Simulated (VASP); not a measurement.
# LiCl (Fm-3m) in VASP: further runs

The runs below take LiCl through relaxation of cell and atoms, single point, with LDA.

All numbers are computed with VASP 6.6.1; they aren't measurements. Logs are shortened: lines on timing, memory, paths and dates and some standing lists are left out, and cuts for length are marked.

### 1 The cell of the first run

The structure is cubic, space group Fm-3m (No. 225). Conventional cell: a = 5.130 Å, b = 5.130 Å, c = 5.130 Å, α = 90.00°, β = 90.00°, γ = 90.00°. Li (site symmetry m-3m) has 6 Cl at 2.56 Å within 3.4 Å. Within 3.4 Å of Cl (site symmetry m-3m) lie 6 Li at 2.56 Å.

### 2 Relaxation of cell and atoms, LDA

Input file INCAR:

```
PREC = Accurate
ENCUT = 750
EDIFF = 1E-7
ISMEAR = -1
SIGMA = 0.1
LREAL = F
LASPH = T
NELM = 120
ALGO = Normal
ISIF = 3
LWAVE = F
LCHARG = F
IBRION = 2
NSW = 100
EDIFFG = -0.002
GGA_COMPAT = F
NELMIN = 4
```

Input file KPOINTS:

```
Automatic mesh
0
Gamma
  14 14 14
```

Input file POSCAR:

```
LiCl
1.0
    0.0000000000      2.5647700000      2.5647700000
    2.5647700000      0.0000000000      2.5647700000
    2.5647700000      2.5647700000      0.0000000000
Li Cl
1 1
Direct
    0.0000000000      0.0000000000      0.0000000000
    0.5000000000      0.5000000000      0.5000000000
```

Potentials or basis: VASP PAW LDA potentials, release 64 (Li_sv, Cl).

Command:

```bash
> cat potpaw_LDA.64/Li_sv/POTCAR potpaw_LDA.64/Cl/POTCAR > POTCAR
> mpirun -np 1 vasp_std > vasp.out
```

OUTCAR:

```text
PREC = Accurate
   ENCUT = 750
   EDIFF = 1E-7
   ISMEAR = -1
   LREAL = F
   LASPH = T
   NELM = 120
   ISIF = 3
   IBRION = 2
   NSW = 100
   EDIFFG = -0.002
   NELMIN = 4

 ion  position               nearest neighbor table
   1  0.000  0.000  0.000-   2 2.56   2 2.56   2 2.56   2 2.56   2 2.56   2 2.56
   2  0.500  0.500  0.500-   1 2.56   1 2.56   1 2.56   1 2.56   1 2.56   1 2.56

  LATTYP: Found a face centered cubic cell.
 ALAT       =     5.1295400000

  Lattice vectors:

 A1 = (   0.0000000000,   2.5647700000,   2.5647700000)
 A2 = (   2.5647700000,   0.0000000000,   2.5647700000)
 A3 = (   2.5647700000,   2.5647700000,   0.0000000000)

Analysis of symmetry for initial positions (statically):
=====================================================================
 Subroutine PRICEL returns:
 Original cell was already a primitive cell.

 Routine SETGRP: Setting up the symmetry group for a
 face centered cubic supercell.

 Subroutine GETGRP returns: Found 48 space group operations
 (whereof 48 operations were pure point group operations)
 out of a pool of 48 trial point group operations.

The static configuration has the point symmetry O_h .

Analysis of symmetry for dynamics (positions and initial velocities):
=====================================================================
 Subroutine PRICEL returns:
 Original cell was already a primitive cell.

 Routine SETGRP: Setting up the symmetry group for a
 face centered cubic supercell.

 Subroutine GETGRP returns: Found 48 space group operations
 (whereof 48 operations were pure point group operations)
 out of a pool of 48 trial point group operations.

The dynamic configuration has the point symmetry O_h .

 Subroutine INISYM returns: Found 48 space group operations
 (whereof 48 operations are pure point group operations),
 and found     1 'primitive' translations

----------------------------------------------------------------------------------------

                                     Primitive cell

  volume of cell :      33.7423

  direct lattice vectors                    reciprocal lattice vectors
     0.000000000  2.564770000  2.564770000    -0.194949255  0.194949255  0.194949255
     2.564770000  0.000000000  2.564770000     0.194949255 -0.194949255  0.194949255
     2.564770000  2.564770000  0.000000000     0.194949255  0.194949255 -0.194949255

  length of vectors
     3.627132518  3.627132518  3.627132518     0.337662014  0.337662014  0.337662014

  position of ions in fractional coordinates (direct lattice)
     0.000000000  0.000000000  0.000000000
     0.500000000  0.500000000  0.500000000

  ion indices of the primitive-cell ions
   primitive index   ion index
                 1           1
                 2           2

----------------------------------------------------------------------------------------

 KPOINTS: Automatic mesh

Automatic generation of k-mesh.
 Grid dimensions read from file:
 generate k-points for:   14   14   14

 Generating k-lattice:

  Cartesian coordinates                     Fractional coordinates (reciprocal lattice)
    -0.013924947  0.013924947  0.013924947     0.071428571  0.000000000  0.000000000
     0.013924947 -0.013924947  0.013924947     0.000000000  0.071428571  0.000000000
     0.013924947  0.013924947 -0.013924947     0.000000000  0.000000000  0.071428571

  Length of vectors
     0.024118715  0.024118715  0.024118715

  Shift w.r.t. Gamma in fractional coordinates (k-lattice)
     0.000000000  0.000000000  0.000000000

 Subroutine IBZKPT returns following result:
 ===========================================

 Found    104 irreducible k-points:

 Following reciprocal coordinates:
            Coordinates               Weight
  0.000000  0.000000  0.000000      1.000000
  0.071429  0.000000  0.000000      8.000000
  0.142857  0.000000  0.000000      8.000000
  0.214286  0.000000  0.000000      8.000000
  0.285714  0.000000  0.000000      8.000000
  0.357143  0.000000  0.000000      8.000000
[... 16 lines left out ...]
  0.214286  0.142857  0.000000     24.000000
  0.285714  0.142857  0.000000     24.000000
 [... further k-points ...]
   k-points           NKPTS =    104   k-points in BZ     NKDIM =    104   number of bands    NBANDS=      9
   number of dos      NEDOS =    301   number of ions     NIONS =      2
   total plane-waves  NPLWV =  32768
   dimension x,y,z NGX =    32 NGY =   32 NGZ =   32
   dimension x,y,z NGXF=    64 NGYF=   64 NGZF=   64
   ions per type =               1   1
   NGX,Y,Z   is equivalent  to a cutoff of  14.67, 14.67, 14.67 a.u.
   NGXF,Y,Z  is equivalent  to a cutoff of  29.33, 29.33, 29.33 a.u.
 SYSTEM =  unknown system
   PREC   = accura    normal or accurate (medium, high low for compatibility)
   ISTART =      0    job   : 0-new  1-cont  2-samecut
   ICHARG =      2    charge: 1-file 2-atom 10-const
   ISPIN  =      1    spin polarized calculation?
   LNONCOLLINEAR =      F non collinear calculations
   LSORBIT =      F    spin-orbit coupling
   LASPH  =      T    aspherical Exc in radial PAW
   ENCUT  =  750.0 eV  55.12 Ry    7.42 a.u.   8.10  8.10  8.10*2*pi/ulx,y,z
   NELM   =    120;   NELMIN=  4; NELMDL= -5     # of ELM steps
   EDIFF  = 0.1E-06   stopping-criterion for ELM
   LREAL  =      F    real-space projection
   EDIFFG = -.2E-02   stopping-criterion for IOM
   NSW    =    100    number of steps for IOM
   IBRION =      2    ionic relax: 0-MD 1-quasi-New 2-CG
   NFREE  =      1    steps in history (QN), initial steepest desc. (CG)
   ISIF   =      3    stress and relaxation
   ISYM   =      2    0-nonsym 1-usesym 2-fastsym
   POTIM  = 0.5000    time-step for ionic-motion
   TEBEG  =    0.0;   TEEND  =   0.0 temperature during run
   PSTRESS=    0.0 pullay stress
   NELECT =      10.0000    total number of electrons
   NUPDOWN=      -1.0000    fix difference up-down
   EMIN   =  10.00;   EMAX   =-10.00  energy-range for DOS
   EFERMI =   0.00;   METHOD = LEGACY
   ISMEAR =    -1;   SIGMA  =   0.10  broadening in eV -4-tet -1-fermi 0-gaus
   EFERMI_NEDOS =   21; number of points for ismear=-14 and -15
   IALGO  =     38    algorithm
   IMIX   =      4    mixing-type and parameters
     AMIX     =   0.40;   BMIX     =  1.00
     AMIX_MAG =   1.60;   BMIX_MAG =  1.00
  volume/ion in A,a.u.               =      16.87       113.85
  Fermi-wavevector in a.u.,A,eV,Ry     =   1.091482  2.062601 16.209056  1.191332
  Thomas-Fermi vector in A             =   2.227728
   LORBIT       =      0    0 simple, 1 ext, 2 COOP (PROOUT), +10 PAW based schemes
   GGA     = CA    functional components
   LHFCALC =     F    Hartree Fock is set to
   AEXX    =    0.0000 exact exchange contribution
   IVDW    =     0    specifies the selected vdW correction
   LEPSILON=     F    determine dielectric tensor
   LRPA    =     F    only Hartree local field effects (RPA)
 conjugate gradient relaxation of ions
 non-spin polarized calculation
  energy-cutoff  :      750.00
  volume of cell :       33.74
 maximum number of plane-waves:      1600
   NGX = 17   NGY = 17   NGZ = 17

--------------------------------------- Ionic step        1  -------------------------------------------

 number of electron      10.0000002 magnetization

 Free energy of the ion-electron system (eV)
  ---------------------------------------------------
  ext. energy  EPLUGINS =         0.00000000
  ---------------------------------------------------
  free energy    TOTEN  =        -8.05958427 eV

  energy without entropy =       -8.05958427  energy(sigma->0) =       -8.05958427

------------------------ aborting loop because EDIFF is reached ----------------------------------------

  FORCE on cell =-STRESS in cart. coord.  units (eV):
  Direction    XX          YY          ZZ          XY          YZ          ZX
  --------------------------------------------------------------------------------------
  -------------------------------------------------------------------------------------
  Total       -0.6956621     -0.6956621     -0.6956621      0.0000000     -0.0000000      0.0000000
  in kB      -33.0319073    -33.0319073    -33.0319073      0.0000000     -0.0000000      0.0000000
  external PRESSURE =     -33.0319073 kB  Pullay stress =       0.0000000 kB
[... 93 lines left out ...]
  energy  without entropy=       -8.0954559431  energy(sigma->0) =       -8.09545594

--------------------------------------- Ionic step        4  -------------------------------------------

 number of electron       9.9999999 magnetization

 Free energy of the ion-electron system (eV)
  ---------------------------------------------------
  ext. energy  EPLUGINS =         0.00000000
  ---------------------------------------------------
  free energy    TOTEN  =        -8.09553698 eV

  energy without entropy =       -8.09553698  energy(sigma->0) =       -8.09553698

 E-fermi :   3.3858     XC(G=0):  -9.5939

 val. band max:        1.2667897131   @ k =  -0.0714   0.0714   0.0000
 cond. band min:       7.7761479872   @ k =   0.5000   0.0000   0.0000
 fundamental gap:      6.5093582740
 Fermi energy:         3.3857929633

 k-point     1 :       0.0000    0.0000    0.0000
  band No.  band energies     occupation
      1     -41.0680      2.00000
      2     -12.4493      2.00000
      3       1.2605      2.00000
      4       1.2605      2.00000
      5       1.2605      2.00000
      6       7.8772      0.00000
      7      13.0753      0.00000
      8      13.0753      0.00000
      9      13.0753      0.00000
[... 265 lines left out ...]
 k-point    24 :       0.2857    0.1429    0.0000
  band No.  band energies     occupation
      1     -41.0647      2.00000
      2     -12.0358      2.00000
      3      -0.5579      2.00000
      4       0.7449      2.00000
      5       0.7931      2.00000
      6       9.4091      0.00000
      7      11.0164      0.00000
      8      11.4144      0.00000
      9      12.7721      0.00000

 [... further k-points ...]

------------------------ aborting loop because EDIFF is reached ----------------------------------------

  FORCE on cell =-STRESS in cart. coord.  units (eV):
  Direction    XX          YY          ZZ          XY          YZ          ZX
  --------------------------------------------------------------------------------------
  -------------------------------------------------------------------------------------
  Total        0.0027442      0.0027442      0.0027442      0.0000000     -0.0000000      0.0000000
  in kB        0.1439601      0.1439601      0.1439601      0.0000000     -0.0000000      0.0000000
  external PRESSURE =       0.1439601 kB  Pullay stress =       0.0000000 kB
[... 17 lines left out ...]
  FREE ENERGIE OF THE ION-ELECTRON SYSTEM (eV)
  ---------------------------------------------------
  free  energy   TOTEN  =        -8.0955369801 eV

  energy  without entropy=       -8.0955369799  energy(sigma->0) =       -8.09553698

 reached required accuracy - stopping structural energy minimisation
```

Wall time 84 s (1 thread of Intel Xeon (Emerald Rapids), shared host); peak memory 0.19 GiB.

Results:

- Free energy: -8.0955 eV
- Relaxed volume: 15.27 Å³/atom
- Relaxed cell: a = 3.509 Å, b = 3.509 Å, c = 3.509 Å, α = 60.00°, β = 60.00°, γ = 60.00°
- Space group after relaxing (to 0.1 Å): Fm-3m (No. 225)
- Energy gained by relaxing: 18.0 meV/atom
- Ionic steps: 4
- Pressure after relaxing: 0.0 GPa
- Band gap on the k mesh: 6.51 eV (least direct gap 6.62 eV)

Step by step:
```
step  energy change (eV)  largest force (eV/Å)  pressure (GPa)  volume (Å³)
   1              0.0000                0.0000           -3.30        33.74
   2             -0.0270                0.0000           -1.80        32.07
   3             -0.0359                0.0000           -0.19        30.69
   4             -0.0360                0.0000            0.01        30.54
```

Final structure:
```yaml
crystal:
  lattice:
    - [0.00000, 2.48095, 2.48095]
    - [2.48095, 0.00000, 2.48095]
    - [2.48095, 2.48095, 0.00000]
  atoms:
    - { symbol: Li, position: [0.00000, 0.00000, 0.00000] }
    - { symbol: Cl, position: [0.50000, 0.50000, 0.50000] }
```

### 3 Single point, LDA

This run uses another cell than the first one, of 15.29 Å³/atom.

Input file INCAR:

```
PREC = Accurate ; ENCUT = 750
EDIFF = 1E-6 ; ISMEAR = -1
SIGMA = 0.1 ; LREAL = False
LASPH = True ; NELM = 120
ALGO = Normal ; ISIF = 2
LWAVE = False ; LCHARG = False
NBANDS = 12 ; GGA_COMPAT = False
```

Input file KPOINTS:

```
regular mesh
0
Gamma
  14 14 14
```

Input file POSCAR:

```
LiCl
1.0
    0.0000000000      2.4820641638      2.4820641638
    2.4820641638      0.0000000000      2.4820641638
    2.4820641638      2.4820641638      0.0000000000
Li Cl
1 1
Direct
    0.0000000000      0.0000000000      0.0000000000
    0.5000000000      0.5000000000      0.5000000000
```

Potentials or basis: VASP PAW LDA potentials, release 64 (Li_sv, Cl).

Command:

```bash
> cat potpaw_LDA.64/Li_sv/POTCAR potpaw_LDA.64/Cl/POTCAR > POTCAR
> mpirun -np 1 vasp_std > vasp.out
```

Run time: 29 s. Hardware: 1 thread of Intel Xeon (Emerald Rapids), shared host; peak memory 0.18 GiB.

The run converged. Its results:

| Quantity | Value |
| --- | --- |
| Free energy | -8.0945 eV |
| Pressure | -0.1 GPa |
| Band gap on the k mesh | 6.51 eV (least direct gap 6.61 eV) |

Levels at points of the mesh, in eV from the valence-band top:
```csv
k point,band 1,band 2,band 3,band 4,band 5,band 6,band 7,band 8,band 9,band 10
"(0.00, 0.00, 0.00)",-42.34,-13.71,-0.01,-0.01,-0.01,6.60,11.81,11.81,11.81,14.67
"(0.50, 0.00, 0.00)",-42.33,-12.98,-3.33,-0.31,-0.31,6.51,9.23,9.23,13.70,17.19
"(0.50, 0.50, 0.00)",-42.33,-12.64,-3.49,-1.35,-1.35,7.84,7.84,12.96,14.48,14.48
```

A k mesh can miss the band edges.

### 4 Relaxation of cell and atoms, LDA, target pressure 5 GPa, at which the enthalpy is minimised

This run uses another cell than the first one, of 15.29 Å³/atom.

Input file INCAR:

```
SYSTEM = LiCl
ALGO = Normal
EDIFF = 1E-7
EDIFFG = -0.002
ENCUT = 750
GGA_COMPAT = .False.
IBRION = 2
ISIF = 3
ISMEAR = 0
LASPH = .True.
LCHARG = .False.
LREAL = .False.
LWAVE = .False.
NELM = 120
NELMIN = 4
NSW = 100
PREC = Accurate
PSTRESS = 50.0
SIGMA = 0.01
```

Input file KPOINTS:

```
k-points
0
Gamma
  8 8 8
  0 0 0
```

POSCAR is that of step 3.

Command:

```bash
> cat potpaw_LDA.64/Li_sv/POTCAR potpaw_LDA.64/Cl/POTCAR > POTCAR
> mpirun -np 1 vasp_std > vasp.out
```

Wall time 25 s (1 thread of Intel Xeon 8481C, shared host); peak memory 0.16 GiB.

It converged, with:

- Free energy: -8.0538 eV
- Relaxed volume: 13.84 Å³/atom
- Relaxed cell: a = 3.396 Å, b = 3.396 Å, c = 3.396 Å, α = 60.00°, β = 60.00°, γ = 60.00°
- Space group after relaxing (to 0.1 Å): Fm-3m (No. 225)
- Energy change on relaxing (the run minimises the enthalpy): +20.4 meV/atom
- Ionic steps: 5
- Pressure after relaxing: 5.0 GPa
- Band gap on the k mesh: 6.61 eV (least direct gap 6.97 eV)

Step by step:
```tsv
step	energy change (eV)	largest force (eV/Å)	pressure (GPa)	volume (Å³)
1	0.0000	0.0000	-0.07	30.58
2	0.0199	0.0000	3.33	28.49
3	0.0393	0.0000	4.90	27.73
4	0.0410	0.0000	5.03	27.68
5	0.0407	0.0000	5.01	27.69
```

Final structure:
```
Li Cl
1.0
     0.00000    2.40112    2.40112
     2.40112    0.00000    2.40112
     2.40112    2.40112    0.00000
Li Cl
1 1
Direct
  0.00000 0.00000 0.00000
  0.50000 0.50000 0.50000
```

Levels at points of the mesh, in eV from the valence-band top:
| k point | band 2 | band 3 | band 4 | band 5 | band 6 | band 7 | band 8 | band 9 |
| --- | --- | --- | --- | --- | --- | --- | --- | --- |
| (0.00, 0.00, 0.00) | -14.15 | 0.00 | 0.00 | 0.00 | 7.33 | 11.86 | 11.86 | 11.86 |
| (0.50, 0.00, 0.00) | -13.25 | -3.80 | -0.36 | -0.36 | 6.61 | 9.22 | 9.22 | 14.84 |
| (0.50, 0.50, 0.00) | -12.81 | -4.04 | -1.57 | -1.57 | 7.63 | 8.06 | 13.92 | 15.29 |

Caveat: the cell is relaxed towards a set pressure, so the run minimises the enthalpy, not the energy. LDA usually gives volumes a few per cent too small.

### 5 Overview

| task | cell | k mesh | smearing | gap on the mesh (eV) | pressure (GPa) |
| --- | --- | --- | --- | --- | --- |
| relaxation of cell and atoms | relaxed from a = 3.627 Å, angles 60.0°, 2 atoms | 14 × 14 × 14 | fermi-dirac 0.1 eV | 6.51 | 0.0 |
| single point | a = 3.510 Å, angles 60.0°, 2 atoms | 14 × 14 × 14 | fermi-dirac 0.1 eV | 6.51 | -0.1 |
| relaxation of cell and atoms | relaxed to 5 GPa from a = 3.510 Å, angles 60.0°, 2 atoms | 8 × 8 × 8 | gaussian 0.01 eV | 6.61 | 5.0 |

Alike in all rows: level LDA; potentials or basis VASP PAW LDA potentials, release 64 (Li_sv, Cl); no spin polarisation; cutoff (eV) 750.

Caveats: the cell is relaxed towards a set pressure, so the run minimises the enthalpy, not the energy (at least some runs).

Total energies depend on the potentials used, so only differences within one code and one set of settings carry meaning.
